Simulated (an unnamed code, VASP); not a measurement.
One calculation of Zr, two programs

File INCAR:

```
PREC = Accurate
ENCUT = 520
EDIFF = 1E-6
ISMEAR = -1
SIGMA = 0.05
LREAL = F
LASPH = T
NELM = 150
ALGO = Normal
ISIF = 2
LWAVE = F
LCHARG = T
ISPIN = 2
MAGMOM = 1 1
LORBIT = 11
LMAXMIX = 4
GGA = RE
LELF = T
LVHAR = T
NBANDS = 23
```

File KPOINTS:

```
regular mesh
0
Gamma
  18 18 10
```

Contents of POSCAR:

```
Zr
1.0
    3.2963487256      0.0000000000      0.0000000000
   -1.6481743628      2.8547217361      0.0000000000
    0.0000000000      0.0000000000      5.2575598544
Zr
2
Direct
    0.3333333333      0.6666666667      0.2500000000
    0.6666666667      0.3333333333      0.7500000000
```

Input for the unnamed code:

```yaml
crystal:
  lattice:
    - [3.2963487257, 0.0, 0.0]
    - [-1.6481743628, 2.8547217362, 0.0]
    - [0.0, 0.0, 5.2575598542]
  atoms:
    - { symbol: Zr, position: [0.3333333333, 0.6666666667, 0.25], spin: 1.0 }
    - { symbol: Zr, position: [0.6666666667, 0.3333333333, 0.75], spin: 1.0 }
hamiltonian:
  xc: revpbe
  pseudopotentials:
    kind: paw
    paw:
      Zr: "pseudopotentials/Zr.paw"
basis:
  ecutwfc: 420
  fft_grid_basis: typed
kpoints:
  mp_grid: { grid: [18, 18, 10], shift: [0, 0, 0] }
magnetization:
  spin_polarized: true
scf:
  occupations: { method: fermi_dirac, width: 0.05 }
output:
  stress: true
```

Alike in both runs: task single point; functional revPBE; k mesh 18 × 18 × 10; occupations fermi-dirac, width 0.05 eV; collinear spin.

|  | VASP | unnamed code |
| --- | --- | --- |
| version | VASP 6.6.1 | unnamed code |
| potentials or method | VASP PAW PBE potentials, release 64 (Zr_sv) | plane waves (420 eV) with PAW, scalar-relativistic |
| plane-wave cutoff (eV) | 520 | 420 |
| valence electrons in the cell | 24 | 24 |

|  | VASP | unnamed code | unnamed code less VASP |
| --- | --- | --- | --- |
| pressure (GPa) | -3.3 | -3.3 | +0.01 |
| net moment per atom (μB) | 0.00 | 0.00 | 0.000 |

VASP's potentials were made for PBE, not for revPBE. The functional is the same, so the differences come from potentials, cutoffs and numerics. The unnamed code's warnings: seeded moment not kept.
